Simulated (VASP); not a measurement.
# Mg2ZnO3 (P-3m1) in VASP: single point with LDA

Aim: the single point of Mg2ZnO3 with LDA.

All numbers are computed with VASP 6.6.1; they aren't measurements. Logs are shortened: lines on timing, memory, paths and dates and some standing lists are left out, and cuts for length are marked.

### Step 1. The cell of the first run

Symmetry: P-3m1, No. 164, trigonal system. The conventional cell has a = 3.033 Å, b = 3.033 Å, c = 7.403 Å, α = 90.00°, β = 90.00°, γ = 120.00°. Mg (site symmetry 3m) has 6 O at 2.12 to 2.14 Å within 2.8 Å. Within 2.9 Å of Zn (site symmetry -3m) lie 6 O at 2.17 Å. O (site symmetry 3m) has 3 Mg at 2.12 Å and 3 Zn at 2.17 Å within 2.8 Å. O (site symmetry -3m) has 6 Mg at 2.14 Å within 2.8 Å.

### Step 2. Single point, LDA

Input file INCAR:

```
PREC = Accurate
ENCUT = 600
EDIFF = 1E-6
ISMEAR = 0
SIGMA = 0.01
LREAL = False
LASPH = True
NELM = 120
ALGO = Normal
ISIF = 2
LWAVE = False
LCHARG = False
GGA = CA
NBANDS = 26
GGA_COMPAT = False
```

Input file KPOINTS:

```
Automatic mesh
0
Gamma
  7 7 3
```

Input file POSCAR:

```
Mg2ZnO3
1.0
    3.0329985900      0.0000000000      0.0000000000
   -1.5164993000      2.6266538300      0.0000000000
    0.0000000000      0.0000000000      7.4033160000
Mg Zn O
2 1 3
Direct
    0.3333333291      0.6666666692      0.6657999996
    0.6666666709      0.3333333308      0.3342000004
    0.0000000000      0.0000000000      0.0000000000
    0.3333333291      0.6666666692      0.1726189994
    0.6666666709      0.3333333308      0.8273810006
    0.0000000000      0.0000000000      0.5000000000
```

Potentials or basis: VASP PAW LDA potentials, release 64 (Mg, Zn, O).

The run is started by

```console
$ cat potpaw_LDA.64/Mg/POTCAR potpaw_LDA.64/Zn/POTCAR potpaw_LDA.64/O/POTCAR > POTCAR
$ mpirun -np 1 vasp_std > vasp.out
```

OUTCAR:

```text
PREC = Accurate
   ENCUT = 600
   EDIFF = 1E-6
   ISMEAR = 0
   LREAL = False
   LASPH = True
   NELM = 120
   ISIF = 2
   GGA = CA

 ion  position               nearest neighbor table
   1  0.333  0.667  0.666-   5 2.12   5 2.12   5 2.12   6 2.14   6 2.14   6 2.14   2 3.02   2 3.02
                             2 3.02   3 3.03   3 3.03   3 3.03
   2  0.667  0.333  0.334-   4 2.12   4 2.12   4 2.12   6 2.14   6 2.14   6 2.14   1 3.02   1 3.02
                             1 3.02   3 3.03   3 3.03   3 3.03
   3  0.000  0.000  0.000-   4 2.17   5 2.17   4 2.17   5 2.17   5 2.17   4 2.17   1 3.03   2 3.03
                             1 3.03   2 3.03   1 3.03   2 3.03
   4  0.333  0.667  0.173-   2 2.12   2 2.12   2 2.12   3 2.17   3 2.17   3 2.17
   5  0.667  0.333  0.827-   1 2.12   1 2.12   1 2.12   3 2.17   3 2.17   3 2.17
   6  0.000  0.000  0.500-   1 2.14   2 2.14   1 2.14   2 2.14   2 2.14   1 2.14

  LATTYP: Found a hexagonal cell.
 ALAT       =     3.0329985900
 C/A-ratio  =     2.4409229943

  Lattice vectors:

 A1 = (   3.0329985900,   0.0000000000,   0.0000000000)
 A2 = (  -1.5164993000,   2.6266538300,   0.0000000000)
 A3 = (   0.0000000000,   0.0000000000,   7.4033160000)

Analysis of symmetry for initial positions (statically):
=====================================================================
 Subroutine PRICEL returns:
 Original cell was already a primitive cell.

 Routine SETGRP: Setting up the symmetry group for a
 hexagonal supercell.

 Subroutine GETGRP returns: Found 12 space group operations
 (whereof 12 operations were pure point group operations)
 out of a pool of 24 trial point group operations.

The static configuration has the point symmetry D_3d.

Analysis of symmetry for dynamics (positions and initial velocities):
=====================================================================
 Subroutine PRICEL returns:
 Original cell was already a primitive cell.

 Routine SETGRP: Setting up the symmetry group for a
 hexagonal supercell.

 Subroutine GETGRP returns: Found 12 space group operations
 (whereof 12 operations were pure point group operations)
 out of a pool of 24 trial point group operations.

The dynamic configuration has the point symmetry D_3d.

 Subroutine INISYM returns: Found 12 space group operations
 (whereof 12 operations are pure point group operations),
 and found     1 'primitive' translations

----------------------------------------------------------------------------------------

                                     Primitive cell

  volume of cell :      58.9795

  direct lattice vectors                    reciprocal lattice vectors
     3.032998590  0.000000000  0.000000000     0.329706714  0.190356261  0.000000000
    -1.516499300  2.626653830  0.000000000     0.000000000  0.380712520  0.000000000
     0.000000000  0.000000000  7.403316000     0.000000000  0.000000000  0.135074607

  length of vectors
     3.032998590  3.032998594  7.403316000     0.380712521  0.380712520  0.135074607

  position of ions in fractional coordinates (direct lattice)
     0.333333329  0.666666669  0.665800000
     0.666666671  0.333333331  0.334200000
     0.000000000  0.000000000  0.000000000
     0.333333329  0.666666669  0.172618999
     0.666666671  0.333333331  0.827381001
     0.000000000  0.000000000  0.500000000

  ion indices of the primitive-cell ions
   primitive index   ion index
                 1           1
                 2           2
                 3           3
                 4           4
                 5           5
                 6           6

----------------------------------------------------------------------------------------

 KPOINTS: Automatic mesh

Automatic generation of k-mesh.
 Grid dimensions read from file:
 generate k-points for:    7    7    3

 Generating k-lattice:

  Cartesian coordinates                     Fractional coordinates (reciprocal lattice)
     0.047100959  0.027193752  0.000000000     0.142857143  0.000000000  0.000000000
     0.000000000  0.054387503  0.000000000     0.000000000  0.142857143  0.000000000
     0.000000000  0.000000000  0.045024869     0.000000000  0.000000000  0.333333333

  Length of vectors
     0.054387503  0.054387503  0.045024869

  Shift w.r.t. Gamma in fractional coordinates (k-lattice)
     0.000000000  0.000000000  0.000000000

 Subroutine IBZKPT returns following result:
 ===========================================

 Found     20 irreducible k-points:

 Following reciprocal coordinates:
            Coordinates               Weight
  0.000000  0.000000  0.000000      1.000000
  0.142857  0.000000  0.000000      6.000000
  0.285714  0.000000  0.000000      6.000000
  0.428571  0.000000  0.000000      6.000000
  0.142857  0.142857  0.000000      6.000000
  0.285714  0.142857  0.000000     12.000000
[... 12 lines left out ...]
  0.428571  0.142857  0.333333     12.000000
  0.285714  0.285714  0.333333     12.000000
   k-points           NKPTS =     20   k-points in BZ     NKDIM =     20   number of bands    NBANDS=     26
   number of dos      NEDOS =    301   number of ions     NIONS =      6
   total plane-waves  NPLWV =  34560
   dimension x,y,z NGX =    24 NGY =   24 NGZ =   60
   dimension x,y,z NGXF=    48 NGYF=   48 NGZF=  120
   ions per type =               2   1   3
   NGX,Y,Z   is equivalent  to a cutoff of  13.15, 13.15, 13.47 a.u.
   NGXF,Y,Z  is equivalent  to a cutoff of  26.31, 26.31, 26.95 a.u.
 SYSTEM =  unknown system
   PREC   = accura    normal or accurate (medium, high low for compatibility)
   ISTART =      0    job   : 0-new  1-cont  2-samecut
   ICHARG =      2    charge: 1-file 2-atom 10-const
   ISPIN  =      1    spin polarized calculation?
   LNONCOLLINEAR =      F non collinear calculations
   LSORBIT =      F    spin-orbit coupling
   LASPH  =      T    aspherical Exc in radial PAW
   ENCUT  =  600.0 eV  44.10 Ry    6.64 a.u.   6.06  6.06 14.79*2*pi/ulx,y,z
   NELM   =    120;   NELMIN=  2; NELMDL= -5     # of ELM steps
   EDIFF  = 0.1E-05   stopping-criterion for ELM
   LREAL  =      F    real-space projection
   EDIFFG = 0.1E-04   stopping-criterion for IOM
   NSW    =      0    number of steps for IOM
   IBRION =     -1    ionic relax: 0-MD 1-quasi-New 2-CG
   NFREE  =      0    steps in history (QN), initial steepest desc. (CG)
   ISIF   =      2    stress and relaxation
   ISYM   =      2    0-nonsym 1-usesym 2-fastsym
   POTIM  = 0.5000    time-step for ionic-motion
   TEBEG  =    0.0;   TEEND  =   0.0 temperature during run
   PSTRESS=    0.0 pullay stress
   NELECT =      34.0000    total number of electrons
   NUPDOWN=      -1.0000    fix difference up-down
   EMIN   =  10.00;   EMAX   =-10.00  energy-range for DOS
   EFERMI =   0.00;   METHOD = LEGACY
   ISMEAR =     0;   SIGMA  =   0.01  broadening in eV -4-tet -1-fermi 0-gaus
   EFERMI_NEDOS =   21; number of points for ismear=-14 and -15
   IALGO  =     38    algorithm
   IMIX   =      4    mixing-type and parameters
     AMIX     =   0.40;   BMIX     =  1.00
     AMIX_MAG =   1.60;   BMIX_MAG =  1.00
  volume/ion in A,a.u.               =       9.83        66.34
  Fermi-wavevector in a.u.,A,eV,Ry     =   1.362492  2.574737 25.257651  1.856385
  Thomas-Fermi vector in A             =   2.488977
   LORBIT       =      0    0 simple, 1 ext, 2 COOP (PROOUT), +10 PAW based schemes
   GGA     = CA    functional components
   LHFCALC =     F    Hartree Fock is set to
   AEXX    =    0.0000 exact exchange contribution
   IVDW    =     0    specifies the selected vdW correction
   LEPSILON=     F    determine dielectric tensor
   LRPA    =     F    only Hartree local field effects (RPA)
 non-spin polarized calculation
 Gauss-broadening in eV      SIGMA  =   0.01
  energy-cutoff  :      600.00
  volume of cell :       58.98
 maximum number of plane-waves:      1985
   NGX = 13   NGY = 13   NGZ = 29

 number of electron      34.0000025 magnetization

 Free energy of the ion-electron system (eV)
  ---------------------------------------------------
  ext. energy  EPLUGINS =         0.00000000
  ---------------------------------------------------
  free energy    TOTEN  =       -37.16741484 eV

  energy without entropy =      -37.16741484  energy(sigma->0) =      -37.16741484

 E-fermi :   2.6125     XC(G=0): -11.8264

 val. band max:        2.4677242616   @ k =   0.0000   0.0000   0.3333
 cond. band min:       5.3127150878   @ k =   0.0000   0.0000   0.0000
 fundamental gap:      2.8449908261
 Fermi energy:         2.6125185304

 k-point     1 :       0.0000    0.0000    0.0000
  band No.  band energies     occupation
      1     -14.8077      2.00000
      2     -13.9575      2.00000
      3     -13.7322      2.00000
      4      -3.0859      2.00000
      5      -2.3148      2.00000
      6      -2.3148      2.00000
[... 18 lines left out ...]
     25      17.7912      0.00000
     26      17.7912      0.00000

 k-point     2 :       0.1429    0.0000    0.0000
  band No.  band energies     occupation
      1     -14.6203      2.00000
      2     -13.8571      2.00000
      3     -13.6230      2.00000
      4      -2.8905      2.00000
      5      -2.5244      2.00000
      6      -2.2509      2.00000
[... 18 lines left out ...]
     25      16.5753      0.00000
     26      16.8502      0.00000

 k-point     3 :       0.2857    0.0000    0.0000
  band No.  band energies     occupation
      1     -14.1459      2.00000
      2     -13.6279      2.00000
      3     -13.3743      2.00000
      4      -2.8021      2.00000
      5      -2.4414      2.00000
      6      -2.2922      2.00000
[... 456 lines left out ...]
 k-point    19 :       0.4286    0.1429    0.3333
  band No.  band energies     occupation
      1     -13.4924      2.00000
      2     -13.4407      2.00000
      3     -13.1422      2.00000
      4      -3.2288      2.00000
      5      -2.4536      2.00000
      6      -2.4175      2.00000
[... 18 lines left out ...]
     25      14.3300      0.00000
     26      15.2878      0.00000

 k-point    20 :       0.2857    0.2857    0.3333
  band No.  band energies     occupation
      1     -13.4631      2.00000
      2     -13.4005      2.00000
      3     -13.1113      2.00000
      4      -2.8001      2.00000
      5      -2.6086      2.00000
      6      -2.2564      2.00000
[... 18 lines left out ...]
     25      14.2103      0.00000
     26      14.5816      0.00000

------------------------ aborting loop because EDIFF is reached ----------------------------------------

  FORCE on cell =-STRESS in cart. coord.  units (eV):
  Direction    XX          YY          ZZ          XY          YZ          ZX
  --------------------------------------------------------------------------------------
  -------------------------------------------------------------------------------------
  Total       -4.8046139     -4.8046139     -4.8723193      0.0000000      0.0000000      0.0000000
  in kB     -130.5171984   -130.5171985   -132.3564141      0.0000002      0.0000000      0.0000000
  external PRESSURE =    -131.1302703 kB  Pullay stress =       0.0000000 kB

 VOLUME and BASIS-vectors are now :
 -----------------------------------------------------------------------------
  energy-cutoff  :      600.00
  volume of cell :       58.98
      direct lattice vectors                 reciprocal lattice vectors
     3.032998590  0.000000000  0.000000000     0.329706714  0.190356261  0.000000000
    -1.516499300  2.626653830  0.000000000     0.000000000  0.380712520  0.000000000
     0.000000000  0.000000000  7.403316000     0.000000000  0.000000000  0.135074607

 POSITION                                       TOTAL-FORCE (eV/Angst)
 -----------------------------------------------------------------------------------
     -0.00000      1.75110      4.92913        -0.000000     -0.000000      0.026202
      1.51650      0.87555      2.47419        -0.000000      0.000000     -0.026202
      0.00000      0.00000      0.00000        -0.000000      0.000000      0.000000
     -0.00000      1.75110      1.27795        -0.000000     -0.000000     -0.140535
      1.51650      0.87555      6.12536         0.000000      0.000000      0.140535
      0.00000      0.00000      3.70166        -0.000000      0.000000      0.000000
 -----------------------------------------------------------------------------------
    total drift:                                0.000000      0.000000      0.000000

  FREE ENERGIE OF THE ION-ELECTRON SYSTEM (eV)
  ---------------------------------------------------
  free  energy   TOTEN  =       -37.1674148425 eV

  energy  without entropy=      -37.1674148425  energy(sigma->0) =      -37.16741484
```

Run time: 37 s. Hardware: 1 thread of Intel Xeon 8481C, shared host; peak memory 0.18 GiB.

Results:

| Quantity | Value |
| --- | --- |
| Free energy | -37.1674 eV |
| Pressure | -13.1 GPa |
| Largest force | 0.141 eV/Å |
| Band gap on the k mesh | 2.85 eV (least direct gap 2.92 eV) |

Forces on the atoms (eV/Å):
```
Mg   0.000  0.000  0.026
Mg   0.000  0.000 -0.026
Zn   0.000  0.000  0.000
O    0.000  0.000 -0.141
O    0.000  0.000  0.141
O    0.000  0.000  0.000
```

Stress tensor (GPa, compression positive):
```
-13.05   0.00   0.00
  0.00 -13.05   0.00
  0.00   0.00 -13.24
```

Levels at points of the mesh, in eV from the valence-band top:
| k point | band 15 | band 16 | band 17 | band 18 | band 19 | band 20 |
| --- | --- | --- | --- | --- | --- | --- |
| (0.00, 0.00, 0.00) | -0.41 | -0.07 | -0.07 | 2.85 | 6.23 | 6.50 |

Caveat: the cell stands under tension. A k mesh can miss the band edges.
